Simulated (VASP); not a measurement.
# Mg3CdSe4 (P-43m) in VASP: further runs

Mg3CdSe4 is run at these levels: PBE; tasks: relaxation of cell and atoms, single point.

All numbers are computed with VASP 6.6.1; they aren't measurements. Logs are shortened: lines on timing, memory, paths and dates and some standing lists are left out, and cuts for length are marked.

## 1. The cell of the first run

It takes space group P-43m (No. 215, cubic). The conventional cell has a = 5.930 Å, b = 5.930 Å, c = 5.930 Å, α = 90.00°, β = 90.00°, γ = 90.00°. Within 3.4 Å of Mg (site symmetry -42m) lie 4 Se at 2.57 Å. Cd (site symmetry -43m) has 4 Se at 2.57 Å within 3.4 Å. Within 3.4 Å of Se (site symmetry 3m) lie 3 Mg at 2.57 Å and 1 Cd at 2.57 Å.

## 2. Relaxation of cell and atoms, PBE

Input file INCAR:

```
  PREC = Accurate
  ENCUT = 600
  EDIFF = 1E-7
  ISMEAR = 0
  SIGMA = 0.15
  LREAL = F
  LASPH = T
  NELM = 120
  ALGO = Normal
  ISIF = 3
  LWAVE = F
  LCHARG = F
  GGA = PE
  IBRION = 2
  NSW = 36
  EDIFFG = -0.08
  GGA_COMPAT = F
  NELMIN = 4
```

Input file KPOINTS:

```
Automatic mesh
0
Gamma
  2 2 2
```

Input file POSCAR:

```
Mg3CdSe4
1.0
    5.9300000000      0.0000000000      0.0000000000
    0.0000000000      5.9300000000      0.0000000000
    0.0000000000      0.0000000000      5.9300000000
Mg Cd Se
3 1 4
Direct
    0.5000000000      0.0000000000      0.5000000000
    0.5000000000      0.5000000000      0.0000000000
    0.0000000000      0.5000000000      0.5000000000
    0.0000000000      0.0000000000      0.0000000000
    0.7500000000      0.7500000000      0.2500000000
    0.2500000000      0.7500000000      0.7500000000
    0.7500000000      0.2500000000      0.7500000000
    0.2500000000      0.2500000000      0.2500000000
```

Potentials or basis: VASP PAW PBE potentials, release 64 (Mg, Cd, Se).

The run is started by

```console
cat potpaw_PBE.64/Mg/POTCAR potpaw_PBE.64/Cd/POTCAR potpaw_PBE.64/Se/POTCAR > POTCAR
mpirun -np 1 vasp_std > vasp.out
```

OUTCAR:

```text
PREC = Accurate
   ENCUT = 600
   EDIFF = 1E-7
   ISMEAR = 0
   LREAL = F
   LASPH = T
   NELM = 120
   ISIF = 3
   GGA = PE
   IBRION = 2
   NSW = 36
   EDIFFG = -0.08
   NELMIN = 4

 ion  position               nearest neighbor table
   1  0.500  0.000  0.500-   5 2.57   6 2.57   7 2.57   8 2.57
   2  0.500  0.500  0.000-   5 2.57   6 2.57   7 2.57   8 2.57
   3  0.000  0.500  0.500-   5 2.57   6 2.57   7 2.57   8 2.57
   4  0.000  0.000  0.000-   5 2.57   6 2.57   7 2.57   8 2.57
   5  0.750  0.750  0.250-   1 2.57   2 2.57   3 2.57   4 2.57
   6  0.250  0.750  0.750-   1 2.57   2 2.57   3 2.57   4 2.57
   7  0.750  0.250  0.750-   1 2.57   2 2.57   3 2.57   4 2.57
   8  0.250  0.250  0.250-   1 2.57   2 2.57   3 2.57   4 2.57

  LATTYP: Found a simple cubic cell.
 ALAT       =     5.9300000000

  Lattice vectors:

 A1 = (   5.9300000000,   0.0000000000,   0.0000000000)
 A2 = (   0.0000000000,   5.9300000000,   0.0000000000)
 A3 = (   0.0000000000,   0.0000000000,   5.9300000000)

Analysis of symmetry for initial positions (statically):
=====================================================================
 Subroutine PRICEL returns:
 Original cell was already a primitive cell.

 Routine SETGRP: Setting up the symmetry group for a
 simple cubic supercell.

 Subroutine GETGRP returns: Found 24 space group operations
 (whereof 24 operations were pure point group operations)
 out of a pool of 48 trial point group operations.

The static configuration has the point symmetry T_d .

Analysis of symmetry for dynamics (positions and initial velocities):
=====================================================================
 Subroutine PRICEL returns:
 Original cell was already a primitive cell.

 Routine SETGRP: Setting up the symmetry group for a
 simple cubic supercell.

 Subroutine GETGRP returns: Found 24 space group operations
 (whereof 24 operations were pure point group operations)
 out of a pool of 48 trial point group operations.

The dynamic configuration has the point symmetry T_d .

 Subroutine INISYM returns: Found 24 space group operations
 (whereof 24 operations are pure point group operations),
 and found     1 'primitive' translations

----------------------------------------------------------------------------------------

                                     Primitive cell

  volume of cell :     208.5279

  direct lattice vectors                    reciprocal lattice vectors
     5.930000000  0.000000000  0.000000000     0.168634064  0.000000000  0.000000000
     0.000000000  5.930000000  0.000000000     0.000000000  0.168634064  0.000000000
     0.000000000  0.000000000  5.930000000     0.000000000  0.000000000  0.168634064

  length of vectors
     5.930000000  5.930000000  5.930000000     0.168634064  0.168634064  0.168634064

  position of ions in fractional coordinates (direct lattice)
     0.500000000  0.000000000  0.500000000
     0.500000000  0.500000000  0.000000000
     0.000000000  0.500000000  0.500000000
     0.000000000  0.000000000  0.000000000
     0.750000000  0.750000000  0.250000000
     0.250000000  0.750000000  0.750000000
     0.750000000  0.250000000  0.750000000
     0.250000000  0.250000000  0.250000000

  ion indices of the primitive-cell ions
   primitive index   ion index
                 1           1
                 2           2
                 3           3
                 4           4
                 5           5
                 6           6
                 7           7
                 8           8

----------------------------------------------------------------------------------------

 KPOINTS: Automatic mesh

Automatic generation of k-mesh.
 Grid dimensions read from file:
 generate k-points for:    2    2    2

 Generating k-lattice:

  Cartesian coordinates                     Fractional coordinates (reciprocal lattice)
     0.084317032  0.000000000  0.000000000     0.500000000  0.000000000  0.000000000
     0.000000000  0.084317032  0.000000000     0.000000000  0.500000000  0.000000000
     0.000000000  0.000000000  0.084317032     0.000000000  0.000000000  0.500000000

  Length of vectors
     0.084317032  0.084317032  0.084317032

  Shift w.r.t. Gamma in fractional coordinates (k-lattice)
     0.000000000  0.000000000  0.000000000

 Subroutine IBZKPT returns following result:
 ===========================================

 Found      4 irreducible k-points:

 Following reciprocal coordinates:
            Coordinates               Weight
  0.000000  0.000000  0.000000      1.000000
  0.500000  0.000000  0.000000      3.000000
  0.500000  0.500000  0.000000      3.000000
  0.500000  0.500000  0.500000      1.000000
   k-points           NKPTS =      4   k-points in BZ     NKDIM =      4   number of bands    NBANDS=     26
   number of dos      NEDOS =    301   number of ions     NIONS =      8
   total plane-waves  NPLWV = 110592
   dimension x,y,z NGX =    48 NGY =   48 NGZ =   48
   dimension x,y,z NGXF=    96 NGYF=   96 NGZF=   96
   ions per type =               3   1   4
   NGX,Y,Z   is equivalent  to a cutoff of  13.46, 13.46, 13.46 a.u.
   NGXF,Y,Z  is equivalent  to a cutoff of  26.91, 26.91, 26.91 a.u.
 SYSTEM =  unknown system
   PREC   = accura    normal or accurate (medium, high low for compatibility)
   ISTART =      0    job   : 0-new  1-cont  2-samecut
   ICHARG =      2    charge: 1-file 2-atom 10-const
   ISPIN  =      1    spin polarized calculation?
   LNONCOLLINEAR =      F non collinear calculations
   LSORBIT =      F    spin-orbit coupling
   LASPH  =      T    aspherical Exc in radial PAW
   ENCUT  =  600.0 eV  44.10 Ry    6.64 a.u.  11.84 11.84 11.84*2*pi/ulx,y,z
   NELM   =    120;   NELMIN=  4; NELMDL= -5     # of ELM steps
   EDIFF  = 0.1E-06   stopping-criterion for ELM
   LREAL  =      F    real-space projection
   EDIFFG = -.8E-01   stopping-criterion for IOM
   NSW    =     36    number of steps for IOM
   IBRION =      2    ionic relax: 0-MD 1-quasi-New 2-CG
   NFREE  =      1    steps in history (QN), initial steepest desc. (CG)
   ISIF   =      3    stress and relaxation
   ISYM   =      2    0-nonsym 1-usesym 2-fastsym
   POTIM  = 0.5000    time-step for ionic-motion
   TEBEG  =    0.0;   TEEND  =   0.0 temperature during run
   PSTRESS=    0.0 pullay stress
   NELECT =      42.0000    total number of electrons
   NUPDOWN=      -1.0000    fix difference up-down
   EMIN   =  10.00;   EMAX   =-10.00  energy-range for DOS
   EFERMI =   0.00;   METHOD = LEGACY
   ISMEAR =     0;   SIGMA  =   0.15  broadening in eV -4-tet -1-fermi 0-gaus
   EFERMI_NEDOS =   21; number of points for ismear=-14 and -15
   IALGO  =     38    algorithm
   IMIX   =      4    mixing-type and parameters
     AMIX     =   0.40;   BMIX     =  1.00
     AMIX_MAG =   1.60;   BMIX_MAG =  1.00
  volume/ion in A,a.u.               =      26.07       175.90
  Fermi-wavevector in a.u.,A,eV,Ry     =   0.959629  1.813435 12.529432  0.920887
  Thomas-Fermi vector in A             =   2.088842
   LORBIT       =      0    0 simple, 1 ext, 2 COOP (PROOUT), +10 PAW based schemes
   GGA     = PE    functional components
   LHFCALC =     F    Hartree Fock is set to
   AEXX    =    0.0000 exact exchange contribution
   IVDW    =     0    specifies the selected vdW correction
   LEPSILON=     F    determine dielectric tensor
   LRPA    =     F    only Hartree local field effects (RPA)
 conjugate gradient relaxation of ions
 non-spin polarized calculation
 Gauss-broadening in eV      SIGMA  =   0.15
  energy-cutoff  :      600.00
  volume of cell :      208.53
 maximum number of plane-waves:      6984
 NGX is ok and might be reduce to    48

--------------------------------------- Ionic step        1  -------------------------------------------

 number of electron      42.0000009 magnetization

 Free energy of the ion-electron system (eV)
  ---------------------------------------------------
  ext. energy  EPLUGINS =         0.00000000
  ---------------------------------------------------
  free energy    TOTEN  =       -27.72672899 eV

  energy without entropy =      -27.72672899  energy(sigma->0) =      -27.72672899

------------------------ aborting loop because EDIFF is reached ----------------------------------------

  FORCE on cell =-STRESS in cart. coord.  units (eV):
  Direction    XX          YY          ZZ          XY          YZ          ZX
  --------------------------------------------------------------------------------------
  -------------------------------------------------------------------------------------
  Total        4.3297131      4.3297131      4.3297131     -0.0000000      0.0000000      0.0000000
  in kB       33.2663860     33.2663860     33.2663860     -0.0000000      0.0000000      0.0000000
  external PRESSURE =      33.2663860 kB  Pullay stress =       0.0000000 kB
[... 153 lines left out ...]
  energy  without entropy=      -27.9220861542  energy(sigma->0) =      -27.92208615

--------------------------------------- Ionic step        5  -------------------------------------------

 number of electron      42.0000003 magnetization

 Free energy of the ion-electron system (eV)
  ---------------------------------------------------
  ext. energy  EPLUGINS =         0.00000000
  ---------------------------------------------------
  free energy    TOTEN  =       -27.92867091 eV

  energy without entropy =      -27.92867091  energy(sigma->0) =      -27.92867091

 E-fermi :   1.2615     XC(G=0):  -8.2364

 val. band max:        0.5484792784   @ k =   0.0000   0.0000   0.0000
 cond. band min:       2.4686762979   @ k =   0.0000   0.0000   0.0000
 fundamental gap:      1.9201970195
 Fermi energy:         1.2615335025

 k-point     1 :       0.0000    0.0000    0.0000
  band No.  band energies     occupation
      1     -11.1740      2.00000
      2     -10.5486      2.00000
      3     -10.5486      2.00000
      4     -10.5486      2.00000
      5      -6.5242      2.00000
      6      -6.5242      2.00000
[... 140 lines left out ...]
  FREE ENERGIE OF THE ION-ELECTRON SYSTEM (eV)
  ---------------------------------------------------
  free  energy   TOTEN  =       -27.9286709087 eV

  energy  without entropy=      -27.9286709087  energy(sigma->0) =      -27.92867091

 reached required accuracy - stopping structural energy minimisation
```

It took 3.6 min on 1 thread of Intel Xeon 8481C, shared host; peak memory 0.35 GiB.

What came out:

```yaml
Free_energy: -27.9287 eV
Relaxed_volume: 27.60 Å³/atom
Relaxed_cell: a = 6.044 Å, b = 6.044 Å, c = 6.044 Å, α = 90.00°, β = 90.00°, γ = 90.00°
Space_group_after_relaxing_to_0.1_Å: P-43m (No. 215)
Energy_gained_by_relaxing: 25.2 meV/atom
Ionic_steps: 5
Pressure_after_relaxing: 0.1 GPa
Band_gap_on_the_k_mesh: 1.92 eV
```

The path:
| step | energy change (eV) | largest force (eV/Å) | pressure (GPa) | volume (Å³) |
| --- | --- | --- | --- | --- |
| 1 | 0.0000 | 0.6788 | 3.33 | 208.53 |
| 2 | -0.1790 | 0.2275 | -0.72 | 225.29 |
| 3 | -0.1818 | 0.2699 | -0.32 | 223.29 |
| 4 | -0.1954 | 0.1578 | -0.15 | 222.22 |
| 5 | -0.2019 | 0.0110 | 0.09 | 220.80 |

Final structure:
```yaml
crystal:
  lattice:
    - [6.04415, 0.00000, 0.00000]
    - [0.00000, 6.04415, 0.00000]
    - [0.00000, 0.00000, 6.04415]
  atoms:
    - { symbol: Mg, position: [0.50000, 0.00000, 0.50000] }
    - { symbol: Mg, position: [0.50000, 0.50000, 0.00000] }
    - { symbol: Mg, position: [0.00000, 0.50000, 0.50000] }
    - { symbol: Cd, position: [0.00000, 0.00000, 0.00000] }
    - { symbol: Se, position: [0.74406, 0.74406, 0.25594] }
    - { symbol: Se, position: [0.25594, 0.74406, 0.74406] }
    - { symbol: Se, position: [0.74406, 0.25594, 0.74406] }
    - { symbol: Se, position: [0.25594, 0.25594, 0.25594] }
```

Caveat: the k points lie up to 0.52 Å⁻¹ apart in the final cell.

## 3. Relaxation of cell and atoms, PBE

This run uses another cell than the first one, of 24.50 Å³/atom.

Input file INCAR:

```
ALGO     = Normal         # electronic algorithm
EDIFF    = 1E-7           # SCF threshold, eV
EDIFFG   = -0.08          # ionic threshold
ENCUT    = 600            # plane-wave cutoff, eV
GGA      = PE             # functional
GGA_COMPAT= F            
IBRION   = 2              # ionic algorithm
ISIF     = 3              # what is computed and relaxed
ISMEAR   = 0              # smearing method
LASPH    = T              # aspherical terms in the spheres
LCHARG   = F              # write CHGCAR
LREAL    = F              # projectors in reciprocal space
LWAVE    = F              # write WAVECAR
NELM     = 120            # most SCF steps
NELMIN   = 4            
NSW      = 36             # ionic steps
PREC     = Accurate       # precision mode
SIGMA    = 0.15           # smearing width, eV
```

Input file KPOINTS:

```
k-points
0
Gamma
  2 2 2
```

Input file POSCAR:

```
Mg3CdSe4
1.0
    5.8085543100      0.0000000000      0.0000000000
    0.0000000000      5.8085543100      0.0000000000
    0.0000000000      0.0000000000      5.8085543100
Mg Cd Se
3 1 4
Direct
    0.0000000000      0.5000000000      0.5000000000
    0.5000000000      0.0000000000      0.5000000000
    0.5000000000      0.5000000000      0.0000000000
    0.5000000000      0.5000000000      0.5000000000
    0.2554000000      0.2554000000      0.2554000000
    0.2554000000      0.7446000000      0.7446000000
    0.7446000000      0.7446000000      0.2554000000
    0.7446000000      0.2554000000      0.7446000000
```

Potentials or basis: VASP PAW PBE potentials, release 64 (Mg, Cd, Se).

The run is started by

```console
cat potpaw_PBE.64/Mg/POTCAR potpaw_PBE.64/Cd/POTCAR potpaw_PBE.64/Se/POTCAR > POTCAR
mpirun -np 1 vasp_std > vasp.out
```

Wall time 5.3 min (1 thread of Intel Xeon (Emerald Rapids), shared host); peak memory 0.34 GiB.

Results (log left out):

| Quantity | Value |
| --- | --- |
| Free energy | -26.9115 eV |
| Relaxed volume | 29.24 Å³/atom |
| Relaxed cell | a = 6.162 Å, b = 6.162 Å, c = 6.162 Å, α = 90.00°, β = 90.00°, γ = 90.00° |
| Space group after relaxing (to 0.1 Å) | P-43m (No. 215) |
| Energy gained by relaxing | 197.9 meV/atom |
| Ionic steps | 6 |
| Pressure after relaxing | 0.1 GPa |
| Largest force after relaxing | 0.040 eV/Å |
| Band gap on the k mesh | 2.22 eV |

Forces in eV/Å, atoms in the order of the input:
```
Mg   0.000  0.000  0.000
Mg   0.000  0.000  0.000
Mg   0.000  0.000  0.000
Cd   0.000  0.000  0.000
Se   0.023  0.023  0.023
Se   0.023 -0.023 -0.023
Se  -0.023 -0.023  0.023
Se  -0.023  0.023 -0.023
```

The path:
```csv
step,energy change (eV),largest force (eV/Å),pressure (GPa),volume (Å³)
1,0.0000,2.5603,13.24,195.98
2,-1.0012,1.1796,-4.43,259.19
3,-1.5734,0.1463,0.06,231.21
4,-1.5735,0.1095,0.23,230.46
5,-1.5769,0.0923,0.19,231.33
6,-1.5834,0.0395,0.08,233.93
```

Final structure:
```xyz
8
Lattice="6.1616 0.0000 0.0000 0.0000 6.1616 0.0000 0.0000 0.0000 6.1616" Properties=species:S:1:pos:R:3 pbc="T T T"
Mg    0.0000    3.0808    3.0808
Mg    3.0808    0.0000    3.0808
Mg    3.0808    3.0808    0.0000
Cd    3.0808    3.0808    3.0808
Se    1.5406    1.5406    1.5406
Se    1.5406    4.6210    4.6210
Se    4.6210    4.6210    1.5406
Se    4.6210    1.5406    4.6210
```

Levels at points of the mesh, in eV from the valence-band top:
```
           k point  band 17  band 18  band 19  band 20  band 21  band 22  band 23  band 24  band 25  band 26
(0.00, 0.00, 0.00)    -1.23    -1.23     0.00     0.00     0.00     2.22     3.45     3.45     3.45     3.66
(0.50, 0.00, 0.00)    -1.02    -0.93    -0.93    -0.35    -0.35     4.01     4.02     4.40     4.88     4.88
(0.50, 0.50, 0.00)    -0.83    -0.56    -0.54    -0.40    -0.40     4.30     4.78     4.78     4.90     5.54
(0.50, 0.50, 0.50)    -0.48    -0.48    -0.34    -0.34    -0.34     3.32     3.72     3.72     3.72     5.96
```

Caveat: the k points lie up to 0.51 Å⁻¹ apart in the final cell; the volume moved by over 15 % at a fixed basis, so the end points are rough; the relaxation stopped at a loose force limit of 0.08 eV/Å, so its end isn't a converged minimum.

(Continued in part 2 of 2.)
